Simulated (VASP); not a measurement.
# Fe in VASP: single point with PBE

Aim: the single point of Fe with PBE.

All numbers are computed with VASP 6.6.1; they aren't measurements. Logs are shortened: lines on timing, memory, paths and dates and some standing lists are left out, and cuts for length are marked.

## (1) The cell of the first run

The cell holds a slab with vacuum, 6 atoms: a = 2.831 Å, b = 2.831 Å, c = 23.078 Å, α = 90.00°, β = 90.00°, γ = 90.00°.

## (2) Single point, PBE, collinear spin, ferromagnetic start

File INCAR:

```
PREC = Accurate ; ENCUT = 520
EDIFF = 1E-7 ; ISMEAR = -1
SIGMA = 0.1 ; LREAL = F
LASPH = T ; NELM = 150
ALGO = Normal ; ISIF = 2
LWAVE = F ; LCHARG = F
ISPIN = 2 ; MAGMOM = 2.5 2.5 2.5 2.5 2.5 2.5
LORBIT = 11 ; LMAXMIX = 4
LDIPOL = T ; IDIPOL = 3
DIPOL = 0.5 0.5 0.500 ; GGA = PE
NBANDS = 37
```

File KPOINTS:

```
Automatic mesh
0
Gamma
  14 14 1
```

File POSCAR:

```
Fe
1.0
    2.8313533229      0.0000000000      0.0000000000
    0.0000000000      2.8313533229      0.0000000000
    0.0000000000      0.0000000000     23.0784000000
Fe
6
Direct
    0.2500000000      0.2500000000      0.3453802723
    0.7500000000      0.7500000000      0.4060542699
    0.2500000000      0.2500000000      0.4689764266
    0.7500000000      0.7500000000      0.5310240839
    0.2500000000      0.2500000000      0.5939455687
    0.7500000000      0.7500000000      0.6546193786
```

Potentials or basis: VASP PAW PBE potentials, release 64 (Fe).

On the command line:

```sh
cat potpaw_PBE.64/Fe/POTCAR > POTCAR
mpirun -np 1 vasp_std > vasp.out
```

OUTCAR:

```text
PREC = Accurate
   ENCUT = 520
   EDIFF = 1E-7
   ISMEAR = -1
   LREAL = F
   LASPH = T
   NELM = 150
   ISIF = 2
   ISPIN = 2
   LORBIT = 11
   GGA = PE

 ion  position               nearest neighbor table
   1  0.250  0.250  0.345-   2 2.44   2 2.44   2 2.44   2 2.44   3 2.85
   2  0.750  0.750  0.406-   1 2.44   1 2.44   1 2.44   1 2.44   3 2.47   3 2.47   3 2.47   3 2.47
                             4 2.88
   3  0.250  0.250  0.469-   4 2.46   4 2.46   4 2.46   4 2.46   2 2.47   2 2.47   2 2.47   2 2.47
                             1 2.85   5 2.88
   4  0.750  0.750  0.531-   3 2.46   3 2.46   3 2.46   3 2.46   5 2.47   5 2.47   5 2.47   5 2.47
                             6 2.85   2 2.88
   5  0.250  0.250  0.594-   6 2.44   6 2.44   6 2.44   6 2.44   4 2.47   4 2.47   4 2.47   4 2.47
                             3 2.88
   6  0.750  0.750  0.655-   5 2.44   5 2.44   5 2.44   5 2.44   4 2.85

  LATTYP: Found a simple tetragonal cell.
 ALAT       =     2.8313533229
 C/A-ratio  =     8.1510137973

  Lattice vectors:

 A1 = (   2.8313533229,   0.0000000000,   0.0000000000)
 A2 = (   0.0000000000,   2.8313533229,   0.0000000000)
 A3 = (   0.0000000000,   0.0000000000,  23.0784000000)

Analysis of symmetry for initial positions (statically):
=====================================================================
 Subroutine PRICEL returns:
 Original cell was already a primitive cell.

 Routine SETGRP: Setting up the symmetry group for a
 simple tetragonal supercell.

 Subroutine GETGRP returns: Found 16 space group operations
 (whereof  4 operations were pure point group operations)
 out of a pool of 16 trial point group operations.

The static configuration has the point symmetry C_2h.
 The point group associated with its full space group is D_4h.

Analysis of symmetry for dynamics (positions and initial velocities):
=====================================================================
 Subroutine PRICEL returns:
 Original cell was already a primitive cell.

 Routine SETGRP: Setting up the symmetry group for a
 simple tetragonal supercell.

 Subroutine GETGRP returns: Found 16 space group operations
 (whereof  4 operations were pure point group operations)
 out of a pool of 16 trial point group operations.

The dynamic configuration has the point symmetry C_2h.
 The point group associated with its full space group is D_4h.

Analysis of structural, dynamic, and magnetic symmetry:
=====================================================================
 Subroutine PRICEL returns:
 Original cell was already a primitive cell.

 Routine SETGRP: Setting up the symmetry group for a
 simple tetragonal supercell.

 Subroutine GETGRP returns: Found 16 space group operations
 (whereof  4 operations were pure point group operations)
 out of a pool of 16 trial point group operations.

The overall configuration has the point symmetry C_2h.
 The point group associated with its full space group is D_4h.

 Subroutine INISYM returns: Found 16 space group operations
 (whereof  4 operations are pure point group operations),
 and found     1 'primitive' translations

----------------------------------------------------------------------------------------

                                     Primitive cell

  volume of cell :     185.0094

  direct lattice vectors                    reciprocal lattice vectors
     2.831353323  0.000000000  0.000000000     0.353187994  0.000000000  0.000000000
     0.000000000  2.831353323  0.000000000     0.000000000  0.353187994  0.000000000
     0.000000000  0.000000000 23.078400000     0.000000000  0.000000000  0.043330560

  length of vectors
     2.831353323  2.831353323 23.078400000     0.353187994  0.353187994  0.043330560

  position of ions in fractional coordinates (direct lattice)
     0.250000000  0.250000000  0.345380272
     0.750000000  0.750000000  0.406054270
     0.250000000  0.250000000  0.468976427
     0.750000000  0.750000000  0.531024084
     0.250000000  0.250000000  0.593945569
     0.750000000  0.750000000  0.654619379

[... 63 lines left out ...]
   number of dos      NEDOS =    301   number of ions     NIONS =      6
   total plane-waves  NPLWV = 103680
   dimension x,y,z NGX =    24 NGY =   24 NGZ =  180
   dimension x,y,z NGXF=    48 NGYF=   48 NGZF=  360
   ions per type =               6
   NGX,Y,Z   is equivalent  to a cutoff of  14.09, 14.09, 12.97 a.u.
   NGXF,Y,Z  is equivalent  to a cutoff of  28.18, 28.18, 25.93 a.u.
 SYSTEM =  unknown system
   PREC   = accura    normal or accurate (medium, high low for compatibility)
   ISTART =      0    job   : 0-new  1-cont  2-samecut
   ICHARG =      2    charge: 1-file 2-atom 10-const
   ISPIN  =      2    spin polarized calculation?
   LNONCOLLINEAR =      F non collinear calculations
   LSORBIT =      F    spin-orbit coupling
   LASPH  =      T    aspherical Exc in radial PAW
   ENCUT  =  520.0 eV  38.22 Ry    6.18 a.u.   5.26  5.26 42.91*2*pi/ulx,y,z
   NELM   =    150;   NELMIN=  2; NELMDL= -5     # of ELM steps
   EDIFF  = 0.1E-06   stopping-criterion for ELM
   LREAL  =      F    real-space projection
   EDIFFG = 0.1E-05   stopping-criterion for IOM
   NSW    =      0    number of steps for IOM
   IBRION =     -1    ionic relax: 0-MD 1-quasi-New 2-CG
   NFREE  =      0    steps in history (QN), initial steepest desc. (CG)
   ISIF   =      2    stress and relaxation
   ISYM   =      2    0-nonsym 1-usesym 2-fastsym
   POTIM  = 0.5000    time-step for ionic-motion
   TEBEG  =    0.0;   TEEND  =   0.0 temperature during run
   PSTRESS=    0.0 pullay stress
   NELECT =      48.0000    total number of electrons
   NUPDOWN=      -1.0000    fix difference up-down
   EMIN   =  10.00;   EMAX   =-10.00  energy-range for DOS
   EFERMI =   0.00;   METHOD = LEGACY
   ISMEAR =    -1;   SIGMA  =   0.10  broadening in eV -4-tet -1-fermi 0-gaus
   EFERMI_NEDOS =   21; number of points for ismear=-14 and -15
   IALGO  =     38    algorithm
   IMIX   =      4    mixing-type and parameters
     AMIX     =   0.40;   BMIX     =  1.00
     AMIX_MAG =   1.60;   BMIX_MAG =  1.00
  volume/ion in A,a.u.               =      30.83       208.08
  Fermi-wavevector in a.u.,A,eV,Ry     =   1.044137  1.973132 14.833359  1.090221
  Thomas-Fermi vector in A             =   2.178876
   LORBIT       =     11    0 simple, 1 ext, 2 COOP (PROOUT), +10 PAW based schemes
   GGA     = PE    functional components
   LHFCALC =     F    Hartree Fock is set to
   AEXX    =    0.0000 exact exchange contribution
   IVDW    =     0    specifies the selected vdW correction
   LEPSILON=     F    determine dielectric tensor
   LRPA    =     F    only Hartree local field effects (RPA)
 spin polarized calculation
  energy-cutoff  :      520.00
  volume of cell :      185.01
 maximum number of plane-waves:      5027
 NGX is ok and might be reduce to    24
   NGX = 11   NGY = 11   NGZ = 85

 number of electron      48.0000025 magnetization      15.5178919

 dipolmoment           0.000000      0.000000     -0.000000 electrons x Angstroem

 Free energy of the ion-electron system (eV)
  ---------------------------------------------------
  ext. energy  EPLUGINS =         0.00000000
  ---------------------------------------------------
  free energy    TOTEN  =       -47.04332480 eV

  energy without entropy =      -46.81010404  energy(sigma->0) =      -46.92671442

 E-fermi :  -0.1504     XC(G=0):  -5.8162

 val. band max:       -0.1505856388   @ k =   0.0714   0.0000   0.0000
 cond. band min:      -0.1385659441   @ k =   0.3571   0.0714   0.0000
 fundamental gap:      0.0120196947
 Fermi energy:        -0.1504097639

 spin component 1

 k-point     1 :       0.0000    0.0000    0.0000
  band No.  band energies     occupation
      1      -8.1857      1.00000
      2      -7.1071      1.00000
      3      -5.5684      1.00000
      4      -4.8428      1.00000
      5      -4.8387      1.00000
      6      -4.5334      1.00000
[... 925 lines left out ...]
     35       3.2080      0.00000
     36       3.7085      0.00000

 [... further k-points ...]

 spin component 2

 k-point     1 :       0.0000    0.0000    0.0000
  band No.  band energies     occupation
      1      -7.9762      1.00000
      2      -6.8250      1.00000
      3      -5.1002      1.00000
      4      -3.4841      1.00000
      5      -2.9536      1.00000
      6      -2.8836      1.00000
[... 925 lines left out ...]
     35       4.6670      0.00000
     36       4.9397      0.00000

 [... further k-points ...]

 [bands above 36 left out]

------------------------ aborting loop because EDIFF is reached ----------------------------------------

 vacuum level on the upper side and lower side of the slab       (xc-potential included)         0.006         0.006

  FORCE on cell =-STRESS in cart. coord.  units (eV):
  Direction    XX          YY          ZZ          XY          YZ          ZX
  --------------------------------------------------------------------------------------
  -------------------------------------------------------------------------------------
  Total       -1.7925584     -1.7925584     -0.0191023      0.0000000      0.0000000      0.0000000
  in kB      -15.5235146    -15.5235146     -0.1654254      0.0000000      0.0000000      0.0000000
  external PRESSURE =     -10.4041515 kB  Pullay stress =       0.0000000 kB

 VOLUME and BASIS-vectors are now :
 -----------------------------------------------------------------------------
  energy-cutoff  :      520.00
  volume of cell :      185.01
      direct lattice vectors                 reciprocal lattice vectors
     2.831353323  0.000000000  0.000000000     0.353187994  0.000000000  0.000000000
     0.000000000  2.831353323  0.000000000     0.000000000  0.353187994  0.000000000
     0.000000000  0.000000000 23.078400000     0.000000000  0.000000000  0.043330560

 POSITION                                       TOTAL-FORCE (eV/Angst)
 -----------------------------------------------------------------------------------
      0.70784      0.70784      7.97082         0.000000     -0.000000      0.020659
      2.12351      2.12351      9.37108        -0.000000      0.000000     -0.026142
      0.70784      0.70784     10.82323         0.000000     -0.000000     -0.014291
      2.12351      2.12351     12.25519        -0.000000      0.000000      0.014291
      0.70784      0.70784     13.70731        -0.000000      0.000000      0.026142
      2.12351      2.12351     15.10757        -0.000000      0.000000     -0.020659
 -----------------------------------------------------------------------------------
    total drift:                                0.000000     -0.000000     -0.000500

  FREE ENERGIE OF THE ION-ELECTRON SYSTEM (eV)
  ---------------------------------------------------
  free  energy   TOTEN  =       -47.0433247996 eV

  energy  without entropy=      -46.8101040388  energy(sigma->0) =      -46.92671442

 vacuum level on the upper side and lower side of the slab         3.780         3.780

 total charge

# of ion       s       p       d       tot
------------------------------------------
    1        0.456   0.337   6.143   6.936
    2        0.481   0.520   6.259   7.260
    3        0.481   0.525   6.228   7.234
    4        0.481   0.525   6.228   7.234
    5        0.481   0.520   6.259   7.260
    6        0.456   0.337   6.143   6.936
--------------------------------------------------
tot          2.836   2.764  37.261  42.861

 magnetization (x)

# of ion       s       p       d       tot
------------------------------------------
    1        0.008  -0.002   2.927   2.933
    2       -0.017  -0.054   2.392   2.321
    3       -0.011  -0.056   2.439   2.371
    4       -0.011  -0.056   2.439   2.371
    5       -0.017  -0.054   2.392   2.321
    6        0.008  -0.002   2.927   2.933
--------------------------------------------------
tot         -0.042  -0.223  15.516  15.251
```

Wall time 23 min (1 thread of Intel Xeon (Emerald Rapids), shared host); peak memory 0.59 GiB.

What came out:

* Free energy: -47.0433 eV
* Largest force: 0.026 eV/Å
* Net moment: 15.52 μB per cell
* Site moments: Fe +2.93, +2.32, +2.37 (each value once) μB
* Valence electrons inside the program's atomic spheres: Fe 6.94, 7.26, 7.23 (each value once)

Forces in eV/Å, atoms in the order of the input:
```
Fe   0.000  0.000  0.021
Fe   0.000  0.000 -0.026
Fe   0.000  0.000 -0.014
Fe   0.000  0.000  0.014
Fe   0.000  0.000  0.026
Fe   0.000  0.000 -0.021
```
